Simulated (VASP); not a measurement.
# ZnS (P6_3mc) in VASP: notebook, part 2 of 2

VASP 6.6.1. The steps go on from the part before.

## 3. Single point, r2SCAN (strain -0.040 along x and y, +0.080 along z)

The input, POSCAR:

```
ZnS
1.0
    3.6585588303      0.0000000000      0.0000000000
   -1.8292794152      3.1684048883      0.0000000000
    0.0000000000      0.0000000000      6.7327200000
Zn S
2 2
Direct
    0.3333333333      0.6666666667      0.0000000000
    0.6666666667      0.3333333333      0.5000000000
    0.3333333333      0.6666666667      0.3850000000
    0.6666666667      0.3333333333      0.8850000000
```

The input, INCAR.step1:

```
ALGO = Normal
EDIFF = 1E-5
ENCUT = 550
GGA = PE
GGA_COMPAT = False
ISMEAR = 0
LASPH = True
LCHARG = False
LREAL = False
LWAVE = True
NBANDS = 26
NELM = 120
PREC = Accurate
SIGMA = 0.05
```

The input, INCAR.step2:

```
ALGO = Normal
EDIFF = 1E-6
ENCUT = 550
GGA_COMPAT = False
ISIF = 2
ISMEAR = 0
ISTART = 1
LASPH = True
LCHARG = True
LELF = True
LMIXTAU = True
LREAL = False
LVHAR = True
LWAVE = False
METAGGA = R2SCAN
NBANDS = 26
NELM = 120
PREC = Accurate
SIGMA = 0.05
```

The input, KPOINTS:

```
k-points
0
Gamma
  6 6 4
```

Potentials or basis: VASP PAW PBE potentials, release 64 (Zn, S).

The run is started by

```bash
$ cat potpaw_PBE.64/Zn/POTCAR potpaw_PBE.64/S/POTCAR > POTCAR
$ cp INCAR.step1 INCAR
$ mpirun -np 1 vasp_std > vasp.out
$ cp INCAR.step2 INCAR
$ mpirun -np 1 vasp_std > vasp.out
```

OUTCAR:

```text
EDIFF = 1E-6
   ENCUT = 550
   ISIF = 2
   ISMEAR = 0
   ISTART = 1
   LASPH = True
   LREAL = False
   METAGGA = R2SCAN
   NELM = 120
   PREC = Accurate

 ion  position               nearest neighbor table
   1  0.333  0.667  0.000-   4 2.25   4 2.25   4 2.25   3 2.59
   2  0.667  0.333  0.500-   3 2.25   3 2.25   3 2.25   4 2.59
   3  0.333  0.667  0.385-   2 2.25   2 2.25   2 2.25   1 2.59
   4  0.667  0.333  0.885-   1 2.25   1 2.25   1 2.25   2 2.59

  LATTYP: Found a hexagonal cell.
 ALAT       =     3.6585588303
 C/A-ratio  =     1.8402656107

  Lattice vectors:

 A1 = (   3.6585588303,   0.0000000000,   0.0000000000)
 A2 = (  -1.8292794152,   3.1684048883,   0.0000000000)
 A3 = (   0.0000000000,   0.0000000000,   6.7327200000)

Analysis of symmetry for initial positions (statically):
=====================================================================
 Subroutine PRICEL returns:
 Original cell was already a primitive cell.

 Routine SETGRP: Setting up the symmetry group for a
 hexagonal supercell.

 Subroutine GETGRP returns: Found 12 space group operations
 (whereof  6 operations were pure point group operations)
 out of a pool of 24 trial point group operations.

The static configuration has the point symmetry C_3v.
 The point group associated with its full space group is C_6v.

Analysis of symmetry for dynamics (positions and initial velocities):
=====================================================================
 Subroutine PRICEL returns:
 Original cell was already a primitive cell.

 Routine SETGRP: Setting up the symmetry group for a
 hexagonal supercell.

 Subroutine GETGRP returns: Found 12 space group operations
 (whereof  6 operations were pure point group operations)
 out of a pool of 24 trial point group operations.

The dynamic configuration has the point symmetry C_3v.
 The point group associated with its full space group is C_6v.

[... 114 lines left out ...]
   EFERMI_NEDOS =   21; number of points for ismear=-14 and -15
   IALGO  =     38    algorithm
   IMIX   =      4    mixing-type and parameters
     AMIX     =   0.40;   BMIX     =  1.00
     AMIX_MAG =   1.60;   BMIX_MAG =  1.00
  volume/ion in A,a.u.               =      19.51       131.67
  Fermi-wavevector in a.u.,A,eV,Ry     =   1.264917  2.390346 21.769514  1.600014
  Thomas-Fermi vector in A             =   2.398197
   LORBIT       =      0    0 simple, 1 ext, 2 COOP (PROOUT), +10 PAW based schemes
   METAGGA = R2SCAN    functional components
   LHFCALC =     F    Hartree Fock is set to
   AEXX    =    0.0000 exact exchange contribution
   IVDW    =     0    specifies the selected vdW correction
   LEPSILON=     F    determine dielectric tensor
   LRPA    =     F    only Hartree local field effects (RPA)
 non-spin polarized calculation
 Gauss-broadening in eV      SIGMA  =   0.05
  energy-cutoff  :      550.00
  volume of cell :       78.04
 maximum number of plane-waves:      2307
 NGX is ok and might be reduce to    28

 number of electron      36.0000037 magnetization

 Free energy of the ion-electron system (eV)
  ---------------------------------------------------
  ext. energy  EPLUGINS =         0.00000000
  ---------------------------------------------------
  free energy    TOTEN  =       -37.34506211 eV

  energy without entropy =      -37.34506211  energy(sigma->0) =      -37.34506211

 E-fermi :   2.3731     XC(G=0): -10.3170

 val. band max:        2.1190195701   @ k =   0.0000   0.0000   0.0000
 cond. band min:       4.5180916293   @ k =   0.0000   0.0000   0.0000
 fundamental gap:      2.3990720592
 Fermi energy:         2.3731023360

 k-point     1 :       0.0000    0.0000    0.0000
  band No.  band energies     occupation
      1     -11.9061      2.00000
      2     -11.2351      2.00000
      3      -4.7376      2.00000
      4      -4.7376      2.00000
      5      -4.6905      2.00000
      6      -4.6905      2.00000
[... 598 lines left out ...]
     25      12.5222      0.00000
     26      12.5222      0.00000

------------------------ aborting loop because EDIFF is reached ----------------------------------------

  FORCE on cell =-STRESS in cart. coord.  units (eV):
  Direction    XX          YY          ZZ          XY          YZ          ZX
  --------------------------------------------------------------------------------------
  -------------------------------------------------------------------------------------
  Total        4.0999876      4.0999876     -3.5459208     -0.0000000      0.0000000      0.0000000
  in kB       84.1689398     84.1689398    -72.7944616     -0.0000000      0.0000000      0.0000000
  external PRESSURE =      31.8478060 kB  Pullay stress =       0.0000000 kB

 VOLUME and BASIS-vectors are now :
 -----------------------------------------------------------------------------
  energy-cutoff  :      550.00
  volume of cell :       78.04
      direct lattice vectors                 reciprocal lattice vectors
     3.658558830  0.000000000  0.000000000     0.273331671  0.157808114  0.000000000
    -1.829279415  3.168404888  0.000000000     0.000000000  0.315616228  0.000000000
     0.000000000  0.000000000  6.732720000     0.000000000  0.000000000  0.148528381

 POSITION                                       TOTAL-FORCE (eV/Angst)
 -----------------------------------------------------------------------------------
     -0.00000      2.11227      0.00000        -0.000000     -0.000000      0.653245
      1.82928      1.05613      3.36636         0.000000      0.000000      0.653245
     -0.00000      2.11227      2.59210         0.000000      0.000000     -0.653245
      1.82928      1.05613      5.95846         0.000000      0.000000     -0.653245
 -----------------------------------------------------------------------------------
    total drift:                                0.000000      0.000000     -0.034189

  FREE ENERGIE OF THE ION-ELECTRON SYSTEM (eV)
  ---------------------------------------------------
  free  energy   TOTEN  =       -37.3450621066 eV

  energy  without entropy=      -37.3450621066  energy(sigma->0) =      -37.34506211
```

OUTCAR.step1:

```text
EDIFF = 1E-5
   ENCUT = 550
   GGA = PE
   ISMEAR = 0
[... 835 lines left out ...]
     -0.00000      2.11227      0.00000        -0.000000     -0.000000      0.714568
      1.82928      1.05613      3.36636        -0.000000      0.000000      0.714568
     -0.00000      2.11227      2.59210         0.000000      0.000000     -0.714568
      1.82928      1.05613      5.95846        -0.000000      0.000000     -0.714568
 -----------------------------------------------------------------------------------
    total drift:                               -0.000000     -0.000000      0.000445

  FREE ENERGIE OF THE ION-ELECTRON SYSTEM (eV)
  ---------------------------------------------------
  free  energy   TOTEN  =       -13.2907120886 eV

  energy  without entropy=      -13.2907120886  energy(sigma->0) =      -13.29071209
```

Run time: 3.3 min. Hardware: 1 thread of Intel Xeon (Emerald Rapids), shared host; peak memory 0.22 GiB.

What came out:

```
Free energy            : -37.3451 eV
Pressure               : 3.2 GPa
Largest force          : 0.653 eV/Å
Band gap on the k mesh : 2.40 eV
```

Forces in eV/Å, atoms in the order of the input:
```
Zn   0.000  0.000  0.653
Zn   0.000  0.000  0.653
S    0.000  0.000 -0.653
S    0.000  0.000 -0.653
```

Caveat: the cell differs from its parent crystal (strain -0.040 along x and y, +0.080 along z); the stress differs along the axes, from -7 to 8 GPa; the PAW data sets were made with another functional, which shifts forces and pressure a little.

## 4. Single point, r2SCAN (strain -0.040 along x and y, -0.080 along z)

POSCAR, as its differences from that of step 3:

```diff
@@ -4,3 +4,3 @@
    -1.8292794152      3.1684048883      0.0000000000
-    0.0000000000      0.0000000000      6.7327200000
+    0.0000000000      0.0000000000      5.7352800000
 Zn S
```

The input, INCAR.step1:

```
ALGO = Normal
EDIFF = 1E-5
ENCUT = 550
GGA = PE
GGA_COMPAT = F
ISMEAR = 0
LASPH = T
LCHARG = F
LREAL = F
LWAVE = T
NBANDS = 26
NELM = 120
PREC = Accurate
SIGMA = 0.05
```

The input, INCAR.step2:

```
ALGO = Normal
EDIFF = 1E-6
ENCUT = 550
GGA_COMPAT = F
ISIF = 2
ISMEAR = 0
ISTART = 1
LASPH = T
LCHARG = F
LMIXTAU = T
LREAL = F
LWAVE = F
METAGGA = R2SCAN
NBANDS = 26
NELM = 120
PREC = Accurate
SIGMA = 0.05
```

KPOINTS is that of step 3.

The run is started by

```bash
$ cat potpaw_PBE.64/Zn/POTCAR potpaw_PBE.64/S/POTCAR > POTCAR
$ cp INCAR.step1 INCAR
$ mpirun -np 1 vasp_std > vasp.out
$ cp INCAR.step2 INCAR
$ mpirun -np 1 vasp_std > vasp.out
```

Wall time 2.5 min (1 thread of Intel Xeon 8481C, shared host); peak memory 0.2 GiB.

It converged, with:

| Quantity | Value |
| --- | --- |
| Free energy | -37.0861 eV |
| Pressure | 18.6 GPa |
| Largest force | 0.015 eV/Å |
| Band gap on the k mesh | 3.34 eV |

Forces on the atoms (eV/Å):
```
Zn   0.000  0.000 -0.015
Zn   0.000  0.000 -0.015
S    0.000  0.000  0.015
S    0.000  0.000  0.015
```

Stress tensor (GPa, compression positive):
```
16.70  0.00  0.00
 0.00 16.70  0.00
 0.00  0.00 22.50
```

Levels at points of the mesh, in eV from the valence-band top:
| k point | band 15 | band 16 | band 17 | band 18 | band 19 | band 20 | band 21 | band 22 |
| --- | --- | --- | --- | --- | --- | --- | --- | --- |
| (0.00, 0.00, 0.00) | -1.42 | -0.13 | -0.13 | 0.00 | 3.34 | 3.61 | 6.30 | 6.30 |
| (0.50, 0.00, 0.00) | -4.19 | -3.22 | -2.20 | -1.31 | 3.47 | 5.15 | 5.49 | 7.21 |
| (0.00, 0.00, 0.50) | -0.81 | -0.81 | -0.81 | -0.81 | 4.19 | 4.19 | 6.79 | 6.79 |
| (0.50, 0.00, 0.50) | -2.34 | -2.34 | -1.92 | -1.92 | 3.95 | 3.95 | 5.50 | 5.50 |

Caveat: the cell differs from its parent crystal (strain -0.040 along x and y, -0.080 along z); the stress differs along the axes, from 17 to 22 GPa; the PAW data sets were made with another functional, which shifts forces and pressure a little. A k mesh can miss the band edges.

## 5. The runs side by side

| cell | gap on the mesh (eV) | pressure (GPa) | largest force (eV/Å) |
| --- | --- | --- | --- |
| a = 3.506, b = 3.506, c = 6.483 Å, angles 90.0, 90.0, 120.0°, 4 atoms | 2.67 | 17.5 | 1.44 |
| a = 3.659, b = 3.659, c = 6.733 Å, angles 90.0, 90.0, 120.0°, 4 atoms | 2.40 | 3.2 | 0.65 |
| a = 3.659, b = 3.659, c = 5.735 Å, angles 90.0, 90.0, 120.0°, 4 atoms | 3.34 | 18.6 | 0.01 |

Alike in all rows: task single point; level r2SCAN; potentials or basis VASP PAW PBE potentials, release 64 (Zn, S); no spin polarisation; k mesh 6 × 6 × 4; cutoff (eV) 550; smearing gaussian 0.05 eV.

Caveats: the PAW data sets were made with another functional, which shifts forces and pressure a little; the stress differs along the axes, from -1 to 26 GPa (at least some runs); the stress differs along the axes, from -7 to 8 GPa (at least some runs); the stress differs along the axes, from 17 to 22 GPa (at least some runs).

Absolute energies hang on the potentials; compare differences alone.
